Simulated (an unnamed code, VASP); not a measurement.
# InP in VASP and in the unnamed code

Contents of INCAR:

```
PREC = Accurate
ENCUT = 520
EDIFF = 1E-6
ISMEAR = 0
SIGMA = 0.01
LREAL = F
LASPH = T
NELM = 60
ALGO = Normal
ISIF = 2
LWAVE = F
LCHARG = F
GGA = CA
NBANDS = 16
```

Contents of KPOINTS:

```
Automatic mesh
0
Gamma
  4 4 4
```

File POSCAR:

```
InP
1.0
    0.0081000000      3.0755200000      2.9481400000
    2.9108200000      0.0869400000      2.8693000000
    2.9355600000      3.0214200000      0.0622000000
In P
1 1
Direct
    0.9929800000      0.0345700000      0.9994200000
    0.2190480793      0.2768853208      0.2801612706
```

Input for the unnamed code:

```yaml
crystal:
  lattice:
    - [0.0081, 3.07552, 2.94814]
    - [2.91082, 0.08694, 2.8693]
    - [2.93556, 3.02142, 0.0622]
  atoms:
    - { symbol: In, position: [0.99298, 0.03457, 0.99942] }
    - { symbol: P, position: [0.2190480793140786, 0.2768853208160926, 0.2801612706330844] }
basis:
  ecutwfc: 540.0
  xc_grid: 2
kpoints:
  mp_grid:
    grid: [4, 4, 4]
hamiltonian:
  xc: lda
scf:
  convergence:
    dr2_threshold: 1.0e-09
  occupations:
    method: fixed
output:
  forces: true
  stress: true
```

Alike in both runs: task single point; functional LDA; k mesh 4 × 4 × 4; no spin polarisation.

|  | VASP | unnamed code |
| --- | --- | --- |
| version | VASP 6.6.1 | unnamed code |
| potentials or method | VASP PAW LDA potentials, release 64 (In_d, P), cutoff 520 eV | plane waves, PAW |
| occupations | gaussian, width 0.01 eV | fixed |
| valence electrons in the cell | 18 | 18 |

```csv
,VASP,unnamed code,unnamed code less VASP
pressure (GPa),-0.4,-0.4,-0.01
"traceless stress, the component that is largest in VASP (GPa)",-4.75,-4.74,+0.005
rms of the force components (eV/Å),0.684,0.687,+0.0034
```

LDA's correlation is that of Perdew and Zunger in VASP and of Perdew and Wang (1992) in the unnamed code. Atom by atom the forces differ by 0.003 eV/Å (rms over components). The unnamed code's warnings: stress scf threshold loose.

The k mesh is coarse, so the values compare programs but aren't converged.
